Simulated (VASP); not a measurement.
# Au (a cell with a defect) in VASP: single point with PBEsol

Aim: the single point of Au (a cell with a defect) with PBEsol.

Everything below comes from runs of VASP 6.6.1. Logs are shortened: lines on timing, memory, paths and dates and some standing lists are left out, and cuts for length are marked.

**1. The cell of the first run**

The cell holds a defect, 26 atoms: a = 8.663 Å, b = 8.663 Å, c = 8.663 Å, α = 60.00°, β = 60.00°, γ = 60.00°.

**2. Single point, PBEsol (atoms taken out, then relaxed in part)**

Contents of INCAR:

```
PREC = Accurate ; ENCUT = 520
EDIFF = 1E-6 ; ISMEAR = 0
SIGMA = 0.1 ; LREAL = Auto
LASPH = T ; NELM = 80
ALGO = Normal ; ISIF = 2
LWAVE = F ; LCHARG = F
GGA = PS ; NBANDS = 162
```

Contents of KPOINTS:

```
Automatic mesh
0
Gamma
  4 4 4
```

Contents of POSCAR:

```
Au
1.0
   -6.1256398046      6.1256398046      0.0000000000
   -6.1256398046      0.0000000000      6.1256398046
    0.0000000000      6.1256398046      6.1256398046
Au
26
Direct
    0.3272684690      0.0000000000      0.0000000000
    0.0000000000      0.3272684690      0.0000000000
    0.0000000000      0.0000000000      0.3272684690
    0.6727315310      0.0000000000      0.0000000000
    0.3331366848      0.3331366848      0.0005899455
    0.3331366848      0.0005899455      0.3331366848
    0.0000000000      0.6727315310      0.0000000000
    0.0005899455      0.3331366848      0.3331366848
    0.0000000000      0.0000000000      0.6727315310
    0.6727315310      0.3272684690      0.0000000000
    0.6727315310      0.0000000000      0.3272684690
    0.3272684690      0.6727315310      0.0000000000
    0.3331366848      0.3331366848      0.3331366848
    0.3272684690      0.0000000000      0.6727315310
    0.0000000000      0.6727315310      0.3272684690
    0.0000000000      0.3272684690      0.6727315310
    0.6668633152      0.6668633152     -0.0005899455
    0.6674277911      0.3325722089      0.3325722089
    0.6668633152     -0.0005899455      0.6668633152
    0.3325722089      0.6674277911      0.3325722089
    0.3325722089      0.3325722089      0.6674277911
   -0.0005899455      0.6668633152      0.6668633152
    0.6674277911      0.6674277911      0.3325722089
    0.6674277911      0.3325722089      0.6674277911
    0.3325722089      0.6674277911      0.6674277911
    0.6668633152      0.6668633152      0.6668633152
```

Potentials or basis: VASP PAW PBE potentials, release 64 (Au).

Command:

```sh
$ cat potpaw_PBE.64/Au/POTCAR > POTCAR
$ mpirun -np 1 vasp_std > vasp.out
```

OUTCAR:

```text
PREC = Accurate
   ENCUT = 520
   EDIFF = 1E-6
   ISMEAR = 0
   LREAL = Auto
   LASPH = T
   NELM = 80
   ISIF = 2
   GGA = PS

 ion  position               nearest neighbor table
   1  0.327  0.000  0.000-   2 2.84   3 2.84  12 2.84  14 2.84  20 2.88  21 2.88   5 2.91   6 2.91
                            17 2.91  19 2.91   4 2.99
   2  0.000  0.327  0.000-   1 2.84   3 2.84  10 2.84  16 2.84  18 2.88  21 2.88   5 2.91   8 2.91
                            17 2.91  22 2.91   7 2.99
   3  0.000  0.000  0.327-   1 2.84   2 2.84  11 2.84  15 2.84  18 2.88  20 2.88   6 2.91   8 2.91
                            19 2.91  22 2.91   9 2.99
   4  0.673  0.000  0.000-   7 2.84   9 2.84  10 2.84  11 2.84  23 2.88  24 2.88  17 2.91  19 2.91
                             5 2.91   6 2.91   1 2.99
   5  0.333  0.333  0.001-   6 2.88   8 2.88  13 2.88  21 2.89  24 2.89  25 2.89   1 2.91   2 2.91
                             7 2.91   4 2.91  10 2.91  12 2.91
   6  0.333  0.001  0.333-   5 2.88   8 2.88  13 2.88  20 2.89  23 2.89  25 2.89   1 2.91   3 2.91
                             4 2.91   9 2.91  14 2.91  11 2.91
   7  0.000  0.673  0.000-   4 2.84   9 2.84  12 2.84  15 2.84  23 2.88  25 2.88  17 2.91  22 2.91
                             8 2.91   5 2.91   2 2.99
   8  0.001  0.333  0.333-   5 2.88   6 2.88  13 2.88  18 2.89  23 2.89  24 2.89   2 2.91   3 2.91
                             7 2.91   9 2.91  16 2.91  15 2.91
   9  0.000  0.000  0.673-   4 2.84   7 2.84  14 2.84  16 2.84  24 2.88  25 2.88  19 2.91  22 2.91
[... 21 lines left out ...]
  20  0.333  0.667  0.333-   1 2.88   3 2.88  12 2.88  15 2.88   6 2.89  17 2.89  22 2.89  13 2.89
                            21 2.90  18 2.90  23 2.90  25 2.90
  21  0.333  0.333  0.667-   1 2.88   2 2.88  14 2.88  16 2.88   5 2.89  19 2.89  22 2.89  13 2.89
                            20 2.90  18 2.90  24 2.90  25 2.90
  22  0.999  0.667  0.667-  17 2.88  19 2.88  26 2.88  25 2.89  20 2.89  21 2.89   7 2.91   9 2.91
                             2 2.91   3 2.91  15 2.91  16 2.91
  23  0.667  0.667  0.333-   4 2.88   7 2.88  11 2.88  15 2.88  17 2.89   8 2.89   6 2.89  26 2.89
                            20 2.90  24 2.90  25 2.90  18 2.90
  24  0.667  0.333  0.667-   4 2.88   9 2.88  10 2.88  16 2.88  19 2.89   5 2.89   8 2.89  26 2.89
                            21 2.90  23 2.90  25 2.90  18 2.90
  25  0.333  0.667  0.667-   7 2.88   9 2.88  12 2.88  14 2.88  22 2.89   6 2.89   5 2.89  26 2.89
                            20 2.90  23 2.90  24 2.90  21 2.90
  26  0.667  0.667  0.667-  17 2.88  19 2.88  22 2.88  23 2.89  24 2.89  25 2.89  10 2.91  11 2.91
                            12 2.91  14 2.91  15 2.91  16 2.91

  LATTYP: Found a face centered cubic cell.
 ALAT       =    12.2512796092

  Lattice vectors:

 A1 = (  -6.1256398046,   6.1256398046,   0.0000000000)
 A2 = (  -6.1256398046,   0.0000000000,   6.1256398046)
 A3 = (   0.0000000000,   6.1256398046,   6.1256398046)

Analysis of symmetry for initial positions (statically):
=====================================================================
 Subroutine PRICEL returns:
 Original cell was already a primitive cell.

 Routine SETGRP: Setting up the symmetry group for a
 face centered cubic supercell.

 Subroutine GETGRP returns: Found 48 space group operations
 (whereof 48 operations were pure point group operations)
 out of a pool of 48 trial point group operations.

The static configuration has the point symmetry O_h .

Analysis of symmetry for dynamics (positions and initial velocities):
=====================================================================
 Subroutine PRICEL returns:
 Original cell was already a primitive cell.

 Routine SETGRP: Setting up the symmetry group for a
 face centered cubic supercell.

 Subroutine GETGRP returns: Found 48 space group operations
 (whereof 48 operations were pure point group operations)
 out of a pool of 48 trial point group operations.

The dynamic configuration has the point symmetry O_h .

 Subroutine INISYM returns: Found 48 space group operations
 (whereof 48 operations are pure point group operations),
 and found     1 'primitive' translations

----------------------------------------------------------------------------------------

                                     Primitive cell

  volume of cell :     459.7104

  direct lattice vectors                    reciprocal lattice vectors
    -6.125639805  6.125639805  0.000000000    -0.081624127  0.081624127 -0.081624127
    -6.125639805  0.000000000  6.125639805    -0.081624127 -0.081624127  0.081624127
     0.000000000  6.125639805  6.125639805     0.081624127  0.081624127  0.081624127

  length of vectors
     8.662962890  8.662962890  8.662962890     0.141377135  0.141377135  0.141377135

  position of ions in fractional coordinates (direct lattice)
[... 68 lines left out ...]
    -0.020406032 -0.020406032  0.020406032     0.000000000  0.250000000  0.000000000
     0.020406032  0.020406032  0.020406032     0.000000000  0.000000000  0.250000000

  Length of vectors
     0.035344284  0.035344284  0.035344284

  Shift w.r.t. Gamma in fractional coordinates (k-lattice)
     0.000000000  0.000000000  0.000000000

 Subroutine IBZKPT returns following result:
 ===========================================

 Found      8 irreducible k-points:

 Following reciprocal coordinates:
            Coordinates               Weight
  0.000000  0.000000  0.000000      1.000000
  0.250000  0.000000  0.000000      8.000000
  0.500000  0.000000  0.000000      4.000000
  0.250000  0.250000  0.000000      6.000000
  0.500000  0.250000  0.000000     24.000000
 -0.250000  0.250000  0.000000     12.000000
  0.500000  0.500000  0.000000      3.000000
 -0.250000  0.500000  0.250000      6.000000
   k-points           NKPTS =      8   k-points in BZ     NKDIM =      8   number of bands    NBANDS=    162
   number of dos      NEDOS =    301   number of ions     NIONS =     26
   total plane-waves  NPLWV = 262144
   dimension x,y,z NGX =    64 NGY =   64 NGZ =   64
   dimension x,y,z NGXF=   128 NGYF=  128 NGZF=  128
   ions per type =              26
   NGX,Y,Z   is equivalent  to a cutoff of  12.28, 12.28, 12.28 a.u.
   NGXF,Y,Z  is equivalent  to a cutoff of  24.56, 24.56, 24.56 a.u.
 SYSTEM =  unknown system
   PREC   = accura    normal or accurate (medium, high low for compatibility)
   ISTART =      0    job   : 0-new  1-cont  2-samecut
   ICHARG =      2    charge: 1-file 2-atom 10-const
   ISPIN  =      1    spin polarized calculation?
   LNONCOLLINEAR =      F non collinear calculations
   LSORBIT =      F    spin-orbit coupling
   LASPH  =      T    aspherical Exc in radial PAW
   ENCUT  =  520.0 eV  38.22 Ry    6.18 a.u.  16.11 16.11 16.11*2*pi/ulx,y,z
   NELM   =     80;   NELMIN=  2; NELMDL= -5     # of ELM steps
   EDIFF  = 0.1E-05   stopping-criterion for ELM
   LREAL  =      T    real-space projection
   EDIFFG = 0.1E-04   stopping-criterion for IOM
   NSW    =      0    number of steps for IOM
   IBRION =     -1    ionic relax: 0-MD 1-quasi-New 2-CG
   NFREE  =      0    steps in history (QN), initial steepest desc. (CG)
   ISIF   =      2    stress and relaxation
   ISYM   =      2    0-nonsym 1-usesym 2-fastsym
   POTIM  = 0.5000    time-step for ionic-motion
   TEBEG  =    0.0;   TEEND  =   0.0 temperature during run
   PSTRESS=    0.0 pullay stress
   NELECT =     286.0000    total number of electrons
   NUPDOWN=      -1.0000    fix difference up-down
   EMIN   =  10.00;   EMAX   =-10.00  energy-range for DOS
   EFERMI =   0.00;   METHOD = LEGACY
   ISMEAR =     0;   SIGMA  =   0.10  broadening in eV -4-tet -1-fermi 0-gaus
   EFERMI_NEDOS =   21; number of points for ismear=-14 and -15
   IALGO  =     38    algorithm
   IMIX   =      4    mixing-type and parameters
     AMIX     =   0.40;   BMIX     =  1.00
     AMIX_MAG =   1.60;   BMIX_MAG =  1.00
  volume/ion in A,a.u.               =      17.68       119.32
  Fermi-wavevector in a.u.,A,eV,Ry     =   1.397554  2.640995 26.574332  1.953158
  Thomas-Fermi vector in A             =   2.520799
   LORBIT       =      0    0 simple, 1 ext, 2 COOP (PROOUT), +10 PAW based schemes
   GGA     = PS    functional components
   LHFCALC =     F    Hartree Fock is set to
   AEXX    =    0.0000 exact exchange contribution
   IVDW    =     0    specifies the selected vdW correction
   LEPSILON=     F    determine dielectric tensor
   LRPA    =     F    only Hartree local field effects (RPA)
 non-spin polarized calculation
 Gauss-broadening in eV      SIGMA  =   0.10
  energy-cutoff  :      520.00
  volume of cell :      459.71
 maximum number of plane-waves:     12434
   NGX = 33   NGY = 33   NGZ = 33

 number of electron     286.0000007 magnetization

 Free energy of the ion-electron system (eV)
  ---------------------------------------------------
  ext. energy  EPLUGINS =         0.00000000
  ---------------------------------------------------
  free energy    TOTEN  =      -101.19468781 eV

  energy without entropy =     -101.12166694  energy(sigma->0) =     -101.15817738

 E-fermi :   8.6538     XC(G=0): -12.6249

 val. band max:        8.6419443895   @ k =   0.5000   0.2500   0.0000
 cond. band min:       8.6770908974   @ k =   0.5000   0.5000   0.0000
 fundamental gap:      0.0351465079
 Fermi energy:         8.6538499073

 k-point     1 :       0.0000    0.0000    0.0000
  band No.  band energies     occupation
      1      -0.9847      2.00000
      2       1.2630      2.00000
      3       1.2821      2.00000
      4       1.2821      2.00000
      5       1.2821      2.00000
      6       1.4401      2.00000
[... 1253 lines left out ...]
    154      10.9908      0.00000
    155      11.1052      0.00000
 [bands above 155 left out]

------------------------ aborting loop because EDIFF is reached ----------------------------------------

  FORCE on cell =-STRESS in cart. coord.  units (eV):
  Direction    XX          YY          ZZ          XY          YZ          ZX
  --------------------------------------------------------------------------------------
  -------------------------------------------------------------------------------------
  Total       -8.0480119     -8.0480119     -8.0480119      0.0000000     -0.0000000     -0.0000000
  in kB      -28.0488350    -28.0488350    -28.0488350      0.0000000     -0.0000000     -0.0000000
  external PRESSURE =     -28.0488350 kB  Pullay stress =       0.0000000 kB

 VOLUME and BASIS-vectors are now :
 -----------------------------------------------------------------------------
  energy-cutoff  :      520.00
  volume of cell :      459.71
      direct lattice vectors                 reciprocal lattice vectors
    -6.125639805  6.125639805  0.000000000    -0.081624127  0.081624127 -0.081624127
    -6.125639805  0.000000000  6.125639805    -0.081624127 -0.081624127  0.081624127
     0.000000000  6.125639805  6.125639805     0.081624127  0.081624127  0.081624127

 POSITION                                       TOTAL-FORCE (eV/Angst)
 -----------------------------------------------------------------------------------
     -2.00473      2.00473      0.00000         0.006382     -0.006382      0.000000
     -2.00473      0.00000      2.00473         0.006382     -0.000000     -0.006382
      0.00000      2.00473      2.00473        -0.000000     -0.006382     -0.006382
     -4.12091      4.12091      0.00000        -0.006382      0.006382      0.000000
     -4.08135      2.04429      2.04429         0.003601      0.003601      0.003601
     -2.04429      4.08135      2.04429        -0.003601     -0.003601      0.003601
[... 18 lines left out ...]
     -6.12564      6.12564      8.17684        -0.000000     -0.000000      0.002687
     -8.16993      8.16993      8.16993        -0.003601      0.003601      0.003601
 -----------------------------------------------------------------------------------
    total drift:                               -0.000000      0.000000      0.000000

  FREE ENERGIE OF THE ION-ELECTRON SYSTEM (eV)
  ---------------------------------------------------
  free  energy   TOTEN  =      -101.1946878109 eV

  energy  without entropy=     -101.1216669420  energy(sigma->0) =     -101.15817738
```

Wall time 30 min (1 thread of Intel Xeon Platinum 8259CL at 2.50GHz (Skylake/Cascade Lake), shared host); peak memory 0.76 GiB.

Results:

| Item | Value |
| --- | --- |
| Free energy | -101.1947 eV |
| Pressure | -2.8 GPa |
| Largest force | 0.009 eV/Å |
| Band gap on the k mesh | zero (bands 143 and 144 overlap by 2.32 eV) |

Forces in eV/Å, atoms in the order of the input:
```
Au   0.006 -0.006  0.000
Au   0.006  0.000 -0.006
Au   0.000 -0.006 -0.006
Au  -0.006  0.006  0.000
Au   0.004  0.004  0.004
Au  -0.004 -0.004  0.004
Au  -0.006  0.000  0.006
Au  -0.004  0.004 -0.004
Au   0.000  0.006  0.006
Au   0.000  0.006 -0.006
Au  -0.006  0.000 -0.006
Au   0.000 -0.006  0.006
Au   0.004 -0.004 -0.004
Au   0.006  0.000  0.006
Au  -0.006 -0.006  0.000
Au   0.006  0.006  0.000
Au  -0.004 -0.004 -0.004
Au   0.000  0.000 -0.003
Au   0.004  0.004 -0.004
Au   0.000 -0.003  0.000
Au   0.003  0.000  0.000
Au   0.004 -0.004  0.004
Au  -0.003  0.000  0.000
Au   0.000  0.003  0.000
Au   0.000  0.000  0.003
Au  -0.004  0.004  0.004
```

Caveat: the cell differs from its parent crystal (atoms taken out, then relaxed in part); the PAW data sets were made with another functional, which shifts forces and pressure a little; spin-orbit coupling is left out, which moves the levels of the heavy elements.

The gap in the log of VASP goes by the Fermi energy; the results here count the filled bands.